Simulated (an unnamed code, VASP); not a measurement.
One calculation of W3N4, two programs

Contents of INCAR:

```
SYSTEM = W3N4
  ALGO = Normal
  EDIFF = 1E-6
  ENCUT = 520
  GGA = PS
  ISIF = 2
  ISMEAR = 0
  LASPH = .True.
  LCHARG = .True.
  LELF = .True.
  LREAL = .False.
  LVHAR = .True.
  LWAVE = .False.
  NBANDS = 40
  NELM = 60
  PREC = Accurate
  SIGMA = 0.15
```

File KPOINTS:

```
k-points
0
Gamma
  10 10 10
  0 0 0
```

File POSCAR:

```
W3N4
1.0
    4.1802152799      0.0000000000     -0.0731537674
    0.0000000000      4.1802152799      0.0000000000
   -0.0731537674      0.0000000000      3.8876002103
W N
3 4
Direct
    0.5000000000      0.5000000000      0.0000000000
    0.0000000000      0.5000000000      0.5000000000
    0.5000000000      0.0000000000      0.5000000000
    0.5000000000      0.5000000000      0.5000000000
    0.5000000000      0.0000000000      0.0000000000
    0.0000000000      0.5000000000      0.0000000000
    0.0000000000      0.0000000000      0.5000000000
```

Input for the unnamed code:

```yaml
crystal:
  lattice:
    - [4.1802152799, 0.0, -0.0731537674]
    - [0.0, 4.1802152799, 0.0]
    - [-0.0731537674, 0.0, 3.8876002103]
  atoms:
    - { symbol: W, position: [0.5, 0.5, 0.0] }
    - { symbol: W, position: [0.0, 0.5, 0.5] }
    - { symbol: W, position: [0.5, 0.0, 0.5] }
    - { symbol: "N", position: [0.5, 0.5, 0.5] }
    - { symbol: "N", position: [0.5, 0.0, 0.0] }
    - { symbol: "N", position: [0.0, 0.5, 0.0] }
    - { symbol: "N", position: [0.0, 0.0, 0.5] }
basis:
  ecutwfc: 520.0
kpoints:
  mp_grid: { grid: [10, 10, 10] }
hamiltonian:
  xc: pbesol
  pseudopotentials: { kind: paw, paw: { folder: soft_1 } }
scf:
  occupations: { method: gaussian, width: 0.15 }
output:
  forces: true
  stress: true
  eigenvalues: true
```

Change from the starting cell: engineering shear strain xz -0.0350, normal strain along z -0.0700.

Alike in both runs: task single point; functional PBEsol; k mesh 10 × 10 × 10; occupations gaussian, width 0.15 eV; no spin polarisation.

```csv
,VASP,unnamed code
version,VASP 6.6.1,unnamed code
potentials or method,"VASP PAW PBE potentials, release 64 (W_sv, N)","scalar-relativistic, plane waves, PAW"
plane-wave cutoff (eV),520,520
valence electrons in the cell,62,62
```

The unnamed code gave:

- gap on the k mesh at the Fermi level (eV): none
- pressure (GPa): 37.5
- traceless stress, the component that is largest in VASP (GPa): 50.55

Q: What did VASP give for the same quantities?

A: gap on the k mesh at the Fermi level (eV): none; pressure (GPa): 39.6; traceless stress, the component that is largest in VASP (GPa): 51.14.

VASP's potentials were made for PBE, not for PBEsol, and the unnamed code warns of the same on its side. A gap of «none» marks a metal or a gap that the smearing closes. Both programs put the cell under a high pressure, so it lies far from rest at this level.

Spin-orbit coupling is off throughout.

Cost of the runs:

|  | unnamed code | VASP |
| --- | --- | --- |
| wall time | 32 s | not given |
| run on | 4 threads | 1 core |
| processor | Arm Neoverse N1 | Intel Xeon 8259CL |
| launch command | `dft run input.yaml --threads 4 --pin off --max-ram 8192MiB --backend cpu --events-out ev --progress --plain --runs-dir out` | `mpirun -np 1 vasp_std > vasp.out` |

Each time is that of a single run on a shared host, so it is rough. A time includes anything else that the run computed. The unnamed code was a development build.
